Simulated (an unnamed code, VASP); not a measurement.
# CaIr2S4 in VASP and in the unnamed code

```xyz
14
Lattice="0.0000 5.0296 5.0296 5.0296 0.0000 5.0296 5.0296 5.0296 0.0000" Properties=species:S:1:pos:R:3 pbc="T T T"
Ca    2.5148    2.5148    2.5148
Ca    0.0000    0.0000    0.0000
Ir    6.2870    3.7722    3.7722
Ir    3.7722    3.7722    6.2870
Ir    6.2870    6.2870    6.2870
Ir    3.7722    6.2870    3.7722
S     3.9705    3.9705    3.9705
S     6.4853    8.6036    6.4853
S     6.0887    6.0887    3.9705
S     8.6036    8.6036    8.6036
S     8.6036    6.4853    6.4853
S     6.4853    6.4853    8.6036
S     6.0887    3.9705    6.0887
S     3.9705    6.0887    6.0887
```

Alike in both runs: functional PBE; k mesh 6 × 6 × 6; occupations gaussian, width 0.02 eV; no spin polarisation.

The unnamed code relaxed the structure, and its values are those at the end. VASP's run is a single point on that final structure, the one shown.

```csv
,VASP,unnamed code
version,VASP 6.6.1,unnamed code
potentials or method,"VASP PAW PBE potentials, release 64 (Ca_sv, Ir, S)","scalar-relativistic, plane waves, PAW"
plane-wave cutoff (eV),520,420
valence electrons in the cell,104,136
```

```tsv
	VASP	unnamed code	unnamed code less VASP
gap on the k mesh at the Fermi level (eV)	1.39	1.39	-0.001
least direct gap on the mesh (eV)	1.39	1.39	-0.001
pressure (GPa)	17.7	17.3	-0.39
rms of the force components (eV/Å)	0.008	0.000	-0.0077
```

The functional is the same, so the differences come from potentials, cutoffs and numerics. VASP's potentials hold 104 valence electrons a cell and the unnamed code's 136, so a difference there can come from the potentials and not from the codes. The unnamed code's warnings: stress scf threshold loose.

Neither program's run includes spin-orbit coupling.

How long it took:

- unnamed code: 47 s of wall time on 1 thread of an Intel Xeon 6975P-C (Granite Rapids), started by `dft run input.yaml --threads 1 --pin off --max-ram 2560MiB --backend cpu --events-out ev --progress --plain --runs-dir out`.

Each time is that of a single run on a shared host, so it is rough. The unnamed code's time covers its whole relaxation, of 4 steps. The unnamed code was a development build. These times show the scale of the cost.
